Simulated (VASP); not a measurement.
# B16CN16O2 in VASP: single point with PBE+D3(BJ)

Aim: the single point of B16CN16O2 with PBE+D3(BJ).

Everything below comes from runs of VASP 6.6.1. Logs are shortened: lines on timing, memory, paths and dates and some standing lists are left out, and cuts for length are marked.

**1. The cell of the first run**

The cell holds a slab with vacuum, 35 atoms: a = 10.040 Å, b = 10.040 Å, c = 12.000 Å, α = 90.00°, β = 90.00°, γ = 120.00°.

**2. Single point, PBE+D3(BJ)**

INCAR reads:

```
  PREC = Accurate
  ENCUT = 520
  EDIFF = 1E-6
  ISMEAR = -1
  SIGMA = 0.02
  LREAL = Auto
  LASPH = T
  NELM = 120
  ALGO = Normal
  ISIF = 2
  LWAVE = F
  LCHARG = F
  GGA = PE
  IVDW = 12
  NBANDS = 95
  GGA_COMPAT = F
  NELMDL = -8
```

KPOINTS reads:

```
regular mesh
0
Gamma
  1 1 1
```

POSCAR reads:

```
B16CN16O2
1.0
   10.0400000000      0.0000000000      0.0000000000
   -5.0200000000      8.6948950000      0.0000000000
    0.0000000000      0.0000000000     12.0000000000
B N C O
16 16 1 2
Direct
   -0.0049136360      0.0023241224      0.0774565000
   -0.0049353262      0.2523785509      0.0776985833
   -0.0049430009      0.5023663886      0.0772399167
   -0.0049155511      0.7523224835      0.0769701667
    0.2451008395      0.0023417189      0.0771047500
    0.2451099179      0.2523529036      0.0775051667
    0.2450077163      0.5023481020      0.0773665833
    0.2450854305      0.7523973550      0.0764878333
    0.4950375666      0.0023338982      0.0765747500
    0.4951025573      0.2523381823      0.0770570833
    0.4952060071      0.5023255600      0.0766751667
    0.4949315596      0.7524443941      0.0761630000
    0.7450751277      0.0024470681      0.0773469167
    0.7450514529      0.2523558939      0.0772620000
    0.7450783459      0.5023393612      0.0765087500
    0.7451209326      0.7521950524      0.0765828333
    0.1617394368      0.0856906265      0.0774649167
    0.1617563889      0.3357056066      0.0777088333
    0.1617603604      0.5856948244      0.0771095000
    0.1617358541      0.8356856523      0.0768735000
    0.4117467476      0.0856845310      0.0769453333
    0.4117601625      0.3357061816      0.0771210000
    0.4118005239      0.5857494541      0.0773157500
    0.4117095584      0.8356938180      0.0754519167
    0.6617319206      0.0856594588      0.0770851667
    0.6617483605      0.3356771991      0.0769003333
    0.6617567573      0.5856581362      0.0755846667
    0.6616959718      0.8356248120      0.0773491667
    0.9117179335      0.0856677395      0.0777464167
    0.9117437378      0.3356803044      0.0774952500
    0.9117466027      0.5856812532      0.0768442500
    0.9117232833      0.8356704710      0.0770055000
    0.5689508756      0.7426101178      0.3479153333
    0.5095744899      0.8175493781      0.3494336667
    0.6282492366      0.6676026565      0.3469815833
```

Potentials or basis: VASP PAW PBE potentials, release 64 (B, N, C, O).

Started as:

```bash
$ cat potpaw_PBE.64/B/POTCAR potpaw_PBE.64/N/POTCAR potpaw_PBE.64/C/POTCAR potpaw_PBE.64/O/POTCAR > POTCAR
$ mpirun -np 1 vasp_gam > vasp.out
```

OUTCAR:

```text
PREC = Accurate
   ENCUT = 520
   EDIFF = 1E-6
   ISMEAR = -1
   LREAL = Auto
   LASPH = T
   NELM = 120
   ISIF = 2
   GGA = PE
   IVDW = 12
   NELMDL = -8
 IVDW          = 12

 ion  position               nearest neighbor table
   1  0.995  0.002  0.077-  17 1.45  32 1.45  29 1.45
   2  0.995  0.252  0.078-  30 1.45  18 1.45  29 1.45
   3  0.995  0.502  0.077-  31 1.45  30 1.45  19 1.45
   4  0.995  0.752  0.077-  31 1.45  20 1.45  32 1.45
   5  0.245  0.002  0.077-  21 1.45  20 1.45  17 1.45
   6  0.245  0.252  0.078-  22 1.45  17 1.45  18 1.45
[... 24 lines left out ...]
  31  0.912  0.586  0.077-   3 1.45   4 1.45  15 1.45
  32  0.912  0.836  0.077-  16 1.45   1 1.45   4 1.45
  33  0.569  0.743  0.348-  35 1.17  34 1.17
  34  0.510  0.818  0.349-  33 1.17
  35  0.628  0.668  0.347-  33 1.17

  LATTYP: Found a hexagonal cell.
 ALAT       =    10.0400000000
 C/A-ratio  =     1.1952191235

  Lattice vectors:

 A1 = (  10.0400000000,   0.0000000000,   0.0000000000)
 A2 = (  -5.0200000000,   8.6948950000,   0.0000000000)
 A3 = (   0.0000000000,   0.0000000000,  12.0000000000)

Analysis of symmetry for initial positions (statically):
=====================================================================
 Subroutine PRICEL returns:
 Original cell was already a primitive cell.

 Routine SETGRP: Setting up the symmetry group for a
 hexagonal supercell.

 Subroutine GETGRP returns: Found  1 space group operations
 (whereof  1 operations were pure point group operations)
 out of a pool of 24 trial point group operations.

The static configuration has the point symmetry C_1 .

Analysis of symmetry for dynamics (positions and initial velocities):
=====================================================================
 Subroutine PRICEL returns:
 Original cell was already a primitive cell.

 Routine SETGRP: Setting up the symmetry group for a
 hexagonal supercell.

 Subroutine GETGRP returns: Found  1 space group operations
 (whereof  1 operations were pure point group operations)
 out of a pool of 24 trial point group operations.

The dynamic configuration has the point symmetry C_1 .

 Subroutine INISYM returns: Found  1 space group operations
 (whereof  1 operations are pure point group operations),
 and found     1 'primitive' translations

----------------------------------------------------------------------------------------

                                     Primitive cell

  volume of cell :    1047.5609

  direct lattice vectors                    reciprocal lattice vectors
    10.040000000  0.000000000  0.000000000     0.099601594  0.057505007  0.000000000
    -5.020000000  8.694895000  0.000000000     0.000000000  0.115010014  0.000000000
     0.000000000  0.000000000 12.000000000     0.000000000  0.000000000  0.083333333

  length of vectors
    10.040000000 10.039999953 12.000000000     0.115010014  0.115010014  0.083333333

  position of ions in fractional coordinates (direct lattice)
     0.995086364  0.002324122  0.077456500
     0.995064674  0.252378551  0.077698583
     0.995056999  0.502366389  0.077239917
     0.995084449  0.752322484  0.076970167
     0.245100839  0.002341719  0.077104750
     0.245109918  0.252352904  0.077505167
[... 27 lines left out ...]
     0.509574490  0.817549378  0.349433667
     0.628249237  0.667602657  0.346981583

  ion indices of the primitive-cell ions
   primitive index   ion index
                 1           1
                 2           2
                 3           3
                 4           4
                 5           5
                 6           6
[... 27 lines left out ...]
                34          34
                35          35

----------------------------------------------------------------------------------------

 KPOINTS: regular mesh

Automatic generation of k-mesh.
 Grid dimensions read from file:
 generate k-points for:    1    1    1

 Generating k-lattice:

  Cartesian coordinates                     Fractional coordinates (reciprocal lattice)
     0.099601594  0.057505007  0.000000000     1.000000000  0.000000000  0.000000000
     0.000000000  0.115010014  0.000000000     0.000000000  1.000000000  0.000000000
     0.000000000  0.000000000  0.083333333     0.000000000  0.000000000  1.000000000

  Length of vectors
     0.115010014  0.115010014  0.083333333

  Shift w.r.t. Gamma in fractional coordinates (k-lattice)
     0.000000000  0.000000000  0.000000000

 Subroutine IBZKPT returns following result:
 ===========================================

 Found      1 irreducible k-points:

 Following reciprocal coordinates:
            Coordinates               Weight
  0.000000  0.000000  0.000000      1.000000
   k-points           NKPTS =      1   k-points in BZ     NKDIM =      1   number of bands    NBANDS=     95
   number of dos      NEDOS =    301   number of ions     NIONS =     35
   total plane-waves  NPLWV = 576000
   dimension x,y,z NGX =    80 NGY =   80 NGZ =   90
   dimension x,y,z NGXF=   160 NGYF=  160 NGZF=  180
   ions per type =              16  16   1   2
   NGX,Y,Z   is equivalent  to a cutoff of  13.25, 13.25, 12.47 a.u.
   NGXF,Y,Z  is equivalent  to a cutoff of  26.49, 26.49, 24.94 a.u.
 SYSTEM =  unknown system
   PREC   = accura    normal or accurate (medium, high low for compatibility)
   ISTART =      0    job   : 0-new  1-cont  2-samecut
   ICHARG =      2    charge: 1-file 2-atom 10-const
   ISPIN  =      1    spin polarized calculation?
   LNONCOLLINEAR =      F non collinear calculations
   LSORBIT =      F    spin-orbit coupling
   LASPH  =      T    aspherical Exc in radial PAW
   ENCUT  =  520.0 eV  38.22 Ry    6.18 a.u.  18.67 18.67 22.31*2*pi/ulx,y,z
   NELM   =    120;   NELMIN=  2; NELMDL= -8     # of ELM steps
   EDIFF  = 0.1E-05   stopping-criterion for ELM
   LREAL  =      T    real-space projection
   EDIFFG = 0.1E-04   stopping-criterion for IOM
   NSW    =      0    number of steps for IOM
   IBRION =     -1    ionic relax: 0-MD 1-quasi-New 2-CG
   NFREE  =      0    steps in history (QN), initial steepest desc. (CG)
   ISIF   =      2    stress and relaxation
   ISYM   =      2    0-nonsym 1-usesym 2-fastsym
   POTIM  = 0.5000    time-step for ionic-motion
   TEBEG  =    0.0;   TEEND  =   0.0 temperature during run
   PSTRESS=    0.0 pullay stress
   NELECT =     144.0000    total number of electrons
   NUPDOWN=      -1.0000    fix difference up-down
   EMIN   =  10.00;   EMAX   =-10.00  energy-range for DOS
   EFERMI =   0.00;   METHOD = LEGACY
   ISMEAR =    -1;   SIGMA  =   0.02  broadening in eV -4-tet -1-fermi 0-gaus
   EFERMI_NEDOS =   21; number of points for ismear=-14 and -15
   IALGO  =     38    algorithm
   IMIX   =      4    mixing-type and parameters
     AMIX     =   0.40;   BMIX     =  1.00
     AMIX_MAG =   1.60;   BMIX_MAG =  1.00
  volume/ion in A,a.u.               =      29.93       201.98
  Fermi-wavevector in a.u.,A,eV,Ry     =   0.844895  1.596619  9.712478  0.713847
  Thomas-Fermi vector in A             =   1.959996
   LORBIT       =      0    0 simple, 1 ext, 2 COOP (PROOUT), +10 PAW based schemes
   GGA     = PE    functional components
   LHFCALC =     F    Hartree Fock is set to
   AEXX    =    0.0000 exact exchange contribution
   IVDW    =    12    specifies the selected vdW correction
   LEPSILON=     F    determine dielectric tensor
   LRPA    =     F    only Hartree local field effects (RPA)
 non-spin polarized calculation
  energy-cutoff  :      520.00
  volume of cell :     1047.56
 maximum number of plane-waves:     14138
 NGX is ok and might be reduce to    80
   NGX = 37   NGY = 37   NGZ = 45

 number of electron     143.9999990 magnetization

 Free energy of the ion-electron system (eV)
  ---------------------------------------------------
  ext. energy  EPLUGINS =         0.00000000
  ---------------------------------------------------
  free energy    TOTEN  =      -304.29696100 eV

  energy without entropy =     -304.29696100  energy(sigma->0) =     -304.29696100

 E-fermi :  -3.7538     XC(G=0):  -3.8955

 val. band max:       -4.2712199713   @ k =   0.0000   0.0000   0.0000
 cond. band min:       1.0473216356   @ k =   0.0000   0.0000   0.0000
 fundamental gap:      5.3185416069
 Fermi energy:        -3.7538305377

 k-point     1 :       0.0000    0.0000    0.0000
  band No.  band energies     occupation
      1     -26.7430      2.00000
      2     -25.7333      2.00000
      3     -21.0048      2.00000
      4     -19.8728      2.00000
      5     -19.8668      2.00000
      6     -19.8559      2.00000
[... 76 lines left out ...]
     83       2.3420      0.00000
     84       2.3515      0.00000
 [bands above 84 left out]

------------------------ aborting loop because EDIFF is reached ----------------------------------------

 Edisp (eV)   -2.66778

 E8    (eV) :    -0.8404

  FORCE on cell =-STRESS in cart. coord.  units (eV):
  Direction    XX          YY          ZZ          XY          YZ          ZX
  --------------------------------------------------------------------------------------
  -------------------------------------------------------------------------------------
  Total      -0.17648    -0.77050    -0.45034    -0.69950     0.02797    -0.01729
  in kB      -0.26992    -1.17844    -0.68877    -1.06985     0.04278    -0.02644
  external pressure =       -0.71 kB  Pullay stress =        0.00 kB

 VOLUME and BASIS-vectors are now :
 -----------------------------------------------------------------------------
  energy-cutoff  :      520.00
  volume of cell :     1047.56
      direct lattice vectors                 reciprocal lattice vectors
    10.040000000  0.000000000  0.000000000     0.099601594  0.057505007  0.000000000
    -5.020000000  8.694895000  0.000000000     0.000000000  0.115010014  0.000000000
     0.000000000  0.000000000 12.000000000     0.000000000  0.000000000  0.083333333

 POSITION                                       TOTAL-FORCE (eV/Angst)
 -----------------------------------------------------------------------------------
      9.97900      0.02021      0.92948         0.000364      0.000872      0.000451
      8.72351      2.19441      0.93238        -0.000454      0.001373     -0.000728
      7.46849      4.36802      0.92688        -0.000898      0.001109     -0.000290
      6.21399      6.54137      0.92364         0.000183      0.000097     -0.000491
      2.44906      0.02036      0.92526         0.000290      0.000218      0.000190
      1.19409      2.19418      0.93006        -0.000277      0.000509      0.000066
[... 27 lines left out ...]
      1.01203      7.10851      4.19320        -0.521372      0.348864      0.008774
      2.95626      5.80473      4.16378         0.527526     -0.349957     -0.006571
 -----------------------------------------------------------------------------------
    total drift:                               -0.001380      0.016746     -0.007661

  FREE ENERGIE OF THE ION-ELECTRON SYSTEM (eV)
  ---------------------------------------------------
  free  energy   TOTEN  =      -306.9647422164 eV

  energy  without entropy=     -306.9647422163  energy(sigma->0) =     -306.96474222
```

Run time: 8.4 min. Hardware: 1 thread of Intel Xeon (Emerald Rapids), shared host; peak memory 1 GiB.

Results:

* Free energy: -306.9647 eV
* Largest force: 0.633 eV/Å
* Band gap on the k mesh: 5.32 eV
* Dispersion energy per atom: -0.076 eV

Forces in eV/Å, atoms in the order of the input:
```
B    0.000  0.001  0.000
B    0.000  0.001 -0.001
B   -0.001  0.001  0.000
B    0.000  0.000  0.000
B    0.000  0.000  0.000
B    0.000  0.001  0.000
B   -0.002  0.001  0.001
B    0.000  0.001  0.000
B    0.000  0.000  0.001
B    0.000  0.000 -0.001
B    0.001 -0.001  0.000
B   -0.003  0.001 -0.003
B   -0.001  0.003  0.001
B   -0.001  0.001  0.000
B    0.001  0.000  0.001
B    0.002  0.000 -0.001
N   -0.001 -0.001  0.000
N    0.000 -0.001  0.000
N    0.001 -0.001  0.000
N    0.000 -0.001  0.000
N    0.000  0.000  0.000
N   -0.001  0.000  0.000
N    0.000 -0.001  0.001
N    0.001 -0.001 -0.002
N    0.001 -0.001 -0.001
N    0.000  0.000  0.000
N   -0.001  0.000  0.000
N    0.000 -0.001  0.000
N    0.000 -0.002  0.000
N    0.001 -0.001  0.001
N    0.000 -0.001  0.000
N   -0.001  0.000  0.000
C   -0.002  0.002 -0.001
O   -0.521  0.349  0.009
O    0.528 -0.350 -0.007
```

Levels at points of the mesh, in eV from the valence-band top:
```tsv
k point	band 70	band 71	band 72	band 73	band 74	band 75
(0.00, 0.00, 0.00)	-0.01	-0.01	0.00	5.32	5.66	5.68
```

Caveat: the k points lie up to 0.72 Å⁻¹ apart; there is no dipole correction, which matters where the two faces differ.
